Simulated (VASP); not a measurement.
# HfO2 (P1) in VASP: further runs

Runs on HfO2. Level: PBE. Tasks: single point.

All numbers are computed with VASP 6.6.1; they aren't measurements. Logs are shortened: lines on timing, memory, paths and dates and some standing lists are left out, and cuts for length are marked.

## (1) The cell of the first run

The typed cell holds 24 atoms: a = 7.304 Å, b = 7.304 Å, c = 7.304 Å, α = 60.00°, β = 60.00°, γ = 60.00°.

## (2) Single point, PBE

File INCAR:

```
SYSTEM = HfO2
ALGO = Normal
EDIFF = 1E-6
ENCUT = 520
GGA = PE
ISIF = 2
ISMEAR = -1
LASPH = .TRUE.
LCHARG = .FALSE.
LREAL = Auto
LWAVE = .FALSE.
NBANDS = 106
NELM = 60
PREC = Accurate
SIGMA = 0.1293
```

File KPOINTS:

```
Automatic mesh
0
Gamma
  2 2 2
  0.5 0.5 0.5
```

File POSCAR:

```
HfO2
1.0
   -5.1646930503      5.1646930503      0.0000000000
   -5.1646930503      0.0000000000      5.1646930503
    0.0000000000      5.1646930503      5.1646930503
Hf O
8 16
Direct
    0.9960282150      1.0193113025      0.4870982603
    0.5230986573      0.9563726154      0.5269395438
    1.0001824793      0.4998615552      0.5104068091
    0.9980302701      0.9930783785      0.0055314033
    0.4943474811      0.4694015649      0.5328750369
    0.5311477320      0.9849297820     -0.0122336409
    1.0100767750      0.5003121144     -0.0045395728
    0.4553353853      0.4840033039      0.0536011525
    0.8575561910      0.9130510669      0.3564842058
    0.4373029487      0.8409917991      0.4000883460
    0.8402291206      0.4105443401      0.3378166878
    0.8996946101      0.8553022333      0.9078315893
    0.3962487180      0.3573860018      0.3987559338
    0.3771182490      0.8980944182      0.8554682644
    0.9789909005      0.3307018410      0.8793315412
    0.3691470106      0.3790155544      0.8708050907
    0.6571723560      0.6351851829      0.0271544695
    0.1112553049      0.6061023316      0.1630380531
    0.6187566171      0.1581565433      0.0880526675
    0.6520374913      0.5710880533      0.6892962399
    0.1526263018      0.1009512075      0.1788621300
    0.1222201385      0.6609435385      0.5961946760
    0.6459767246      0.1061359300      0.6586047742
    0.1174425071      0.1454437839      0.6107558512
```

Potentials or basis: VASP PAW PBE potentials, release 64 (Hf_pv, O).

Started as:

```sh
cat potpaw_PBE.64/Hf_pv/POTCAR potpaw_PBE.64/O/POTCAR > POTCAR
mpirun -np 1 vasp_std > vasp.out
```

OUTCAR:

```text
SYSTEM = HfO2
   EDIFF = 1E-6
   ENCUT = 520
   GGA = PE
   ISIF = 2
   ISMEAR = -1
   LASPH = .TRUE.
   LREAL = Auto
   NELM = 60
   PREC = Accurate

 ion  position               nearest neighbor table
   1  0.996  0.019  0.487-  21 1.87  23 2.12  22 2.14  24 2.21   9 2.24  11 2.35  12 2.52  10 2.66
                             5 3.49   6 3.53   7 3.55   2 3.56   4 3.61   3 3.61   3 3.70   4 3.70
   2  0.523  0.956  0.527-  10 1.96  14 1.99   9 2.05  20 2.31  13 2.39  23 2.41  24 2.45  19 2.65
                             3 3.41   6 3.51   1 3.56   5 3.64   4 3.65   5 3.67   8 3.67   4 3.67
   3  0.000  0.500  0.510-  18 2.07  20 2.12  24 2.12  22 2.22  15 2.29  13 2.37   9 2.47  11 2.54
                             8 3.33   2 3.41   7 3.58   5 3.59   1 3.61   4 3.65   4 3.66   1 3.70
   4  0.998  0.993  0.006-  12 2.00   9 2.11  15 2.11  14 2.27  19 2.28  18 2.31  24 2.36  21 2.61
                             6 3.51   8 3.54   7 3.59   1 3.61   3 3.65   2 3.65   3 3.66   2 3.67
   5  0.494  0.469  0.533-  16 2.02  13 2.06  11 2.13  23 2.18  10 2.26  22 2.27  20 2.49   6 3.44
                             7 3.46   1 3.49   3 3.59   8 3.60   2 3.64   2 3.67   8 3.72   3 3.73
   6  0.531  0.985  0.988-  23 1.97  17 2.15  19 2.18  12 2.22  14 2.24  21 2.30  16 2.36  10 2.48
                             5 3.44   2 3.51   4 3.51   7 3.52   1 3.53   8 3.65   8 3.73   1 3.78
   7  0.010  0.500  0.995-  15 1.96  11 2.07  12 2.13  16 2.14  17 2.18  18 2.25  22 2.39  21 2.42
                             8 3.42   5 3.46   6 3.52   1 3.55   3 3.58   4 3.59   4 3.71   3 3.72
   8  0.455  0.484  0.054-  19 2.00  18 2.05  13 2.09  17 2.14  20 2.22  16 2.26  14 2.51   3 3.33
                             7 3.42   4 3.54   5 3.60   6 3.65   2 3.67   2 3.68   5 3.72   6 3.73
   9  0.858  0.913  0.356-   2 2.05   4 2.11   1 2.24   3 2.47
  10  0.437  0.841  0.400-   2 1.96   5 2.26   6 2.48   1 2.66
  11  0.840  0.411  0.338-   7 2.07   5 2.13   1 2.35   3 2.54
  12  0.900  0.855  0.908-   4 2.00   7 2.13   6 2.22   1 2.52
  13  0.396  0.357  0.399-   5 2.06   8 2.09   3 2.37   2 2.39
  14  0.377  0.898  0.855-   2 1.99   6 2.24   4 2.27   8 2.51
  15  0.979  0.331  0.879-   7 1.96   4 2.11   3 2.29
  16  0.369  0.379  0.871-   5 2.02   7 2.14   8 2.26   6 2.36
  17  0.657  0.635  0.027-   8 2.14   6 2.15   7 2.18
  18  0.111  0.606  0.163-   8 2.05   3 2.07   7 2.25   4 2.31
  19  0.619  0.158  0.088-   8 2.00   6 2.18   4 2.28   2 2.65
  20  0.652  0.571  0.689-   3 2.12   8 2.22   2 2.31   5 2.49
  21  0.153  0.101  0.179-   1 1.87   6 2.30   7 2.42   4 2.61
  22  0.122  0.661  0.596-   1 2.14   3 2.22   5 2.27   7 2.39
  23  0.646  0.106  0.659-   6 1.97   1 2.12   5 2.18   2 2.41
  24  0.117  0.145  0.611-   3 2.12   1 2.21   4 2.36   2 2.45

  LATTYP: Found a face centered cubic cell.
 ALAT       =    10.3293861006

  Lattice vectors:

 A1 = (  -5.1646930503,   5.1646930503,   0.0000000000)
 A2 = (  -5.1646930503,   0.0000000000,   5.1646930503)
 A3 = (   0.0000000000,   5.1646930503,   5.1646930503)

Analysis of symmetry for initial positions (statically):
=====================================================================
[... 175 lines left out ...]
   EFERMI_NEDOS =   21; number of points for ismear=-14 and -15
   IALGO  =     38    algorithm
   IMIX   =      4    mixing-type and parameters
     AMIX     =   0.40;   BMIX     =  1.00
     AMIX_MAG =   1.60;   BMIX_MAG =  1.00
  volume/ion in A,a.u.               =      11.48        77.47
  Fermi-wavevector in a.u.,A,eV,Ry     =   1.409909  2.664342 27.046267  1.987845
  Thomas-Fermi vector in A             =   2.531917
   LORBIT       =      0    0 simple, 1 ext, 2 COOP (PROOUT), +10 PAW based schemes
   GGA     = PE    functional components
   LHFCALC =     F    Hartree Fock is set to
   AEXX    =    0.0000 exact exchange contribution
   IVDW    =     0    specifies the selected vdW correction
   LEPSILON=     F    determine dielectric tensor
   LRPA    =     F    only Hartree local field effects (RPA)
 non-spin polarized calculation
  energy-cutoff  :      520.00
  volume of cell :      275.53
 maximum number of plane-waves:      7429
   NGX = 27   NGY = 27   NGZ = 27

 number of electron     175.9999996 magnetization

 Free energy of the ion-electron system (eV)
  ---------------------------------------------------
  ext. energy  EPLUGINS =         0.00000000
  ---------------------------------------------------
  free energy    TOTEN  =      -239.71400555 eV

  energy without entropy =     -239.71400312  energy(sigma->0) =     -239.71400434

 E-fermi :   5.6138     XC(G=0): -11.5211

 val. band max:        3.7179006402   @ k =   0.2500   0.2500  -0.2500
 cond. band min:       7.5003940228   @ k =   0.2500   0.0000   0.0000
 fundamental gap:      3.7824933826
 Fermi energy:         5.6138118911

 k-point     1 :       0.2500    0.2500    0.2500
  band No.  band energies     occupation
      1     -26.5240      2.00000
      2     -26.5110      2.00000
      3     -26.4845      2.00000
      4     -26.4327      2.00000
      5     -26.4038      2.00000
      6     -26.3767      2.00000
[... 1637 lines left out ...]
     99       8.8682      0.00000
    100       8.9347      0.00000
 [bands above 100 left out]

------------------------ aborting loop because EDIFF is reached ----------------------------------------

  FORCE on cell =-STRESS in cart. coord.  units (eV):
  Direction    XX          YY          ZZ          XY          YZ          ZX
  --------------------------------------------------------------------------------------
  -------------------------------------------------------------------------------------
  Total       -9.3915958      6.5657999     -5.5564791     -0.2151932      5.2957814      5.7430240
  in kB      -54.6117926     38.1798911    -32.3107268     -1.2513405     30.7947791     33.3954786
  external PRESSURE =     -16.2475428 kB  Pullay stress =       0.0000000 kB

 VOLUME and BASIS-vectors are now :
 -----------------------------------------------------------------------------
  energy-cutoff  :      520.00
  volume of cell :      275.53
      direct lattice vectors                 reciprocal lattice vectors
    -5.164693050  5.164693050  0.000000000    -0.096811174  0.096811174 -0.096811174
    -5.164693050  0.000000000  5.164693050    -0.096811174 -0.096811174  0.096811174
     0.000000000  5.164693050  5.164693050     0.096811174  0.096811174  0.096811174

 POSITION                                       TOTAL-FORCE (eV/Angst)
 -----------------------------------------------------------------------------------
     -5.24392      7.65989      2.61545         0.300274      2.208393      1.090016
     -7.64102      5.42312      7.66085         0.287606     -1.390211      0.483408
     -2.58257      2.63704      5.21773         1.820695      1.837280      1.178129
    -10.28346      5.18309      5.15751        -2.166690     -0.539157      0.851671
     -4.97747      5.30529      5.17645        -2.000235     -0.328650      1.144666
     -7.83008      7.84473     10.18837         1.828287      1.274119      1.118559
[... 16 lines left out ...]
     -3.88443      6.73776      3.94965        -1.307814     -0.760925     -0.767606
     -1.35773      3.76092      3.90554         0.715634     -1.545446     -0.827577
 -----------------------------------------------------------------------------------
    total drift:                               -0.007939      0.008842      0.009118

  FREE ENERGIE OF THE ION-ELECTRON SYSTEM (eV)
  ---------------------------------------------------
  free  energy   TOTEN  =      -239.7140055507 eV

  energy  without entropy=     -239.7140031236  energy(sigma->0) =     -239.71400434
```

Wall time 12 min (1 thread of Intel Xeon Platinum 8488C (Sapphire Rapids), shared host); peak memory 0.57 GiB.

What came out:

| Quantity | Value |
| --- | --- |
| Free energy | -239.7140 eV |
| Pressure | -1.6 GPa |
| Largest force | 3.378 eV/Å |
| Band gap on the k mesh | 3.78 eV (least direct gap 3.87 eV) |

Forces on the atoms (eV/Å):
```
Hf   0.300  2.208  1.090
Hf   0.288 -1.390  0.483
Hf   1.821  1.837  1.178
Hf  -2.167 -0.539  0.852
Hf  -2.000 -0.329  1.145
Hf   1.828  1.274  1.119
Hf   1.070 -0.702  0.357
Hf  -2.947  0.155 -1.643
O    0.737  0.293 -0.321
O    0.808 -0.061 -1.551
O    1.354  0.872  0.928
O    0.178 -0.800 -0.216
O   -0.050  0.028 -0.163
O    2.267 -0.703  1.573
O    0.971 -0.510 -1.594
O    0.418 -0.937  0.652
O    0.568  0.147  1.485
O   -1.550  1.231 -0.116
O   -0.116  1.059 -0.465
O   -1.485 -0.289 -0.598
O   -1.930 -0.210 -2.226
O    0.230 -0.328 -0.374
O   -1.308 -0.761 -0.768
O    0.716 -1.545 -0.828
```

Caveat: the stress differs along the axes, from -5 to 4 GPa; the atoms stand as in a frame of molecular dynamics; spin-orbit coupling is left out, which moves the levels of the heavy elements; a shifted mesh leaves out Γ, where band edges can lie; forces of over 1 eV/Å act on the atoms, so gaps and moduli don't describe the material at rest.

## (3) Single point, PBE

File INCAR:

```
ALGO     = Normal         # electronic algorithm
EDIFF    = 1E-6           # SCF threshold, eV
ENCUT    = 520            # plane-wave cutoff, eV
GGA      = PE             # functional
ISIF     = 2              # what is computed and relaxed
ISMEAR   = -1             # smearing method
LASPH    = T              # aspherical terms in the spheres
LCHARG   = F              # write CHGCAR
LREAL    = Auto         
LWAVE    = F              # write WAVECAR
NBANDS   = 106            # bands
NELM     = 80             # most SCF steps
PREC     = Accurate       # precision mode
SIGMA    = 0.1293         # smearing width, eV
```

KPOINTS is that of step 2.

File POSCAR:

```
HfO2
1.0
   -5.1646930503      5.1646930503      0.0000000000
   -5.1646930503      0.0000000000      5.1646930503
    0.0000000000      5.1646930503      5.1646930503
Hf O
8 16
Direct
    0.9889717453      1.0329172417      0.4937297290
    0.5073147570      0.9575403517      0.5401283238
    0.9868627139      0.5222674366      0.5146698892
    0.9952667951      0.9823918770      0.0112059903
    0.5030221496      0.4843608276      0.5267073906
    0.5258223429      0.9737910755      0.0058975431
    0.9968588549      0.4920819060     -0.0066755177
    0.4526118933      0.4636305540      0.0488939996
    0.8518767635      0.9341271501      0.3448290116
    0.5067895564      0.8192650480      0.3166963620
    0.8584933232      0.3716690385      0.3491472741
    0.9339902591      0.8250697493      0.8615675620
    0.3896835650      0.3121478826      0.4106093004
    0.3417767489      0.8782477402      0.8798455118
    0.9393511778      0.3682128795      0.8642235766
    0.3527424539      0.4159462100      0.8412948180
    0.6133881470      0.6104929120      0.0375293358
    0.1270400765      0.6129024453      0.1703733390
    0.6679111356      0.1646001014     -0.0036637221
    0.6282922273      0.6017570589      0.6329817606
    0.1704417845      0.1249349175      0.1454478500
    0.1376993740      0.6769234814      0.5456047383
    0.6354650640      0.1343874637      0.6472411753
    0.1463361893      0.1255682562      0.5651506240
```

Potentials or basis: VASP PAW PBE potentials, release 64 (Hf_pv, O).

Started as:

```sh
cat potpaw_PBE.64/Hf_pv/POTCAR potpaw_PBE.64/O/POTCAR > POTCAR
mpirun -np 1 vasp_std > vasp.out
```

It took 14 min on 1 thread of Intel Xeon Platinum 8488C (Sapphire Rapids), shared host; peak memory 0.57 GiB.

Results (log left out):

- Free energy: -237.8513 eV
- Pressure: 2.7 GPa
- Largest force: 4.413 eV/Å
- Band gap on the k mesh: 3.40 eV (least direct gap 3.48 eV)

Forces in eV/Å, atoms in the order of the input:
```
Hf   1.011 -0.473 -1.142
Hf  -0.007 -1.763  1.347
Hf   0.009  1.466 -1.123
Hf  -0.993 -0.567 -0.572
Hf  -0.592 -2.570 -2.165
Hf   1.150 -2.292 -0.790
Hf   0.575  2.063  0.918
Hf  -1.308  0.403 -0.575
O    1.713 -0.420 -0.043
O   -0.110  1.118  1.485
O   -0.981 -1.660  1.318
O   -0.192  0.008  2.060
O   -2.091 -0.480 -0.294
O   -1.080 -1.561 -0.101
O    0.980 -0.539 -4.268
O    1.886  0.246  2.594
O   -2.613  2.273  2.324
O    1.056 -1.327  0.868
O    0.661  1.000  0.233
O   -1.607  2.361  0.663
O    0.029  0.764 -1.179
O    0.344  0.049 -1.073
O    1.499  1.074 -1.344
O    0.660  0.829  0.857
```

Stress tensor (GPa, compression positive):
```
 0.30 -0.01  1.82
-0.01  7.01  1.32
 1.82  1.32  0.92
```

Levels at points of the mesh, in eV from the valence-band top:
```tsv
k point	band 86	band 87	band 88	band 89	band 90	band 91
(0.25, 0.25, 0.25)	-0.57	-0.17	-0.04	3.58	3.89	4.14
```

Caveat: the stress differs along the axes, from 0 to 7 GPa; the atoms stand as in a frame of molecular dynamics; spin-orbit coupling is left out, which moves the levels of the heavy elements; a shifted mesh leaves out Γ, where band edges can lie; forces of over 1 eV/Å act on the atoms, so gaps and moduli don't describe the material at rest. A k mesh can miss the band edges.

## (4) Single point, PBE

File INCAR:

```
PREC = Accurate
ENCUT = 520
EDIFF = 1E-7
ISMEAR = -1
SIGMA = 0.1293
LREAL = Auto
LASPH = T
NELM = 80
ALGO = Normal
ISIF = 2
LWAVE = F
LCHARG = F
GGA = PE
NBANDS = 106
```

KPOINTS is that of step 3.

File POSCAR:

```
HfO2
1.0
   -5.1646930503      5.1646930503      0.0000000000
   -5.1646930503      0.0000000000      5.1646930503
    0.0000000000      5.1646930503      5.1646930503
Hf O
8 16
Direct
    1.0054084433      1.0138075872      0.4735764500
    0.5123250258      0.9761456201      0.5481455476
    0.9971223749      0.5149818148      0.5103370083
    0.9946807003      0.9807517021     -0.0054741879
    0.5010343257      0.5044686053      0.4911531964
    0.5088962644      0.9826448446     -0.0006846486
    0.9458300721      0.4853434610      0.0136226876
    0.4684168984      0.4863902802      0.0354753900
    0.8522641050      0.9302958478      0.3448409194
    0.4235361093      0.8400743196      0.4216107286
    0.8659808930      0.3765465791      0.3454858755
    0.9329433430      0.8248997488      0.8578550471
    0.4290130078      0.3539051561      0.3877160715
    0.3246339102      0.8563261082      0.9096136894
    0.9663598497      0.3210696132      0.8689517376
    0.2804127924      0.4776440683      0.8819219178
    0.5734324327      0.6291629470      0.1309830988
    0.1020560167      0.6047282906      0.1947343221
    0.6071747090      0.1743759002      0.0563938645
    0.6701939430      0.6203518716      0.6820823553
    0.1745246022      0.0597156495      0.1694323344
    0.1650917086      0.6705265862      0.5205145734
    0.5972560170      0.1394613374      0.6744793865
    0.0978926521      0.1528748160      0.5906845712
```

Started as:

```sh
cat potpaw_PBE.64/Hf_pv/POTCAR potpaw_PBE.64/O/POTCAR > POTCAR
mpirun -np 1 vasp_std > vasp.out
```

Wall time 14 min (1 thread of Intel Xeon Platinum 8488C (Sapphire Rapids), shared host); peak memory 0.57 GiB.

The run converged. Its results:

| Item | Value |
| --- | --- |
| Free energy | -237.0667 eV |
| Pressure | 3.8 GPa |
| Largest force | 5.952 eV/Å |
| Band gap on the k mesh | 3.12 eV (least direct gap 3.15 eV) |

Forces on the atoms (eV/Å):
```
Hf   1.064  2.821  1.806
Hf   1.115 -2.441 -0.339
Hf   0.115  2.130 -0.772
Hf   0.829 -0.542 -0.547
Hf   0.931  0.649  2.227
Hf   0.813  1.046  2.282
Hf  -4.656  3.331  1.631
Hf   1.776 -3.383  1.111
O    1.441 -1.080  1.327
O   -2.126  0.544 -0.052
O    1.539 -1.061  0.882
O    1.450 -1.112  2.019
O    3.179 -0.621 -2.584
O   -3.042 -1.036 -1.365
O    1.196 -0.168 -0.711
O   -0.217  0.576 -2.289
O   -3.897  0.662 -0.007
O   -2.006 -0.765 -0.728
O    1.081  1.261 -2.556
O    0.276 -0.227  0.540
O   -2.975 -1.462 -1.361
O    2.284 -1.017  0.152
O    0.372  0.845 -1.107
O   -0.544  1.049  0.439
```

Stress tensor (GPa, compression positive):
```
-1.48  2.13  0.01
 2.13  8.59  3.48
 0.01  3.48  4.41
```

Levels at points of the mesh, in eV from the valence-band top:
| k point | band 85 | band 86 | band 87 | band 88 | band 89 | band 90 | band 91 | band 92 |
| --- | --- | --- | --- | --- | --- | --- | --- | --- |
| (0.25, 0.25, 0.25) | -0.95 | -0.79 | -0.25 | 0.00 | 3.23 | 3.59 | 3.81 | 3.98 |

Caveat: the stress differs along the axes, from -1 to 9 GPa; the atoms stand as in a frame of molecular dynamics; spin-orbit coupling is left out, which moves the levels of the heavy elements; a shifted mesh leaves out Γ, where band edges can lie; forces of over 1 eV/Å act on the atoms, so gaps and moduli don't describe the material at rest. A k mesh can miss the band edges.

## (5) Overview

| cell | gap on the mesh (eV) | pressure (GPa) | largest force (eV/Å) |
| --- | --- | --- | --- |
| as given, atomic positions A | 3.78 | -1.6 | 3.38 |
| as given, atomic positions B | 3.40 | 2.7 | 4.41 |
| as given, atomic positions C | 3.12 | 3.8 | 5.95 |

Alike in all rows: task single point; level PBE; potentials or basis VASP PAW PBE potentials, release 64 (Hf_pv, O); no spin polarisation; k mesh 2 × 2 × 2, shifted; cutoff (eV) 520; smearing fermi-dirac 0.1293 eV.

Caveats: the atoms stand as in a frame of molecular dynamics; spin-orbit coupling is left out, which moves the levels of the heavy elements; a shifted mesh leaves out Γ, where band edges can lie; forces of over 1 eV/Å act on the atoms, so gaps and moduli don't describe the material at rest; the stress differs along the axes, from -5 to 4 GPa (at least some runs); the stress differs along the axes, from 0 to 7 GPa (at least some runs); the stress differs along the axes, from -1 to 9 GPa (at least some runs).

Absolute energies hang on the potentials; compare differences alone.
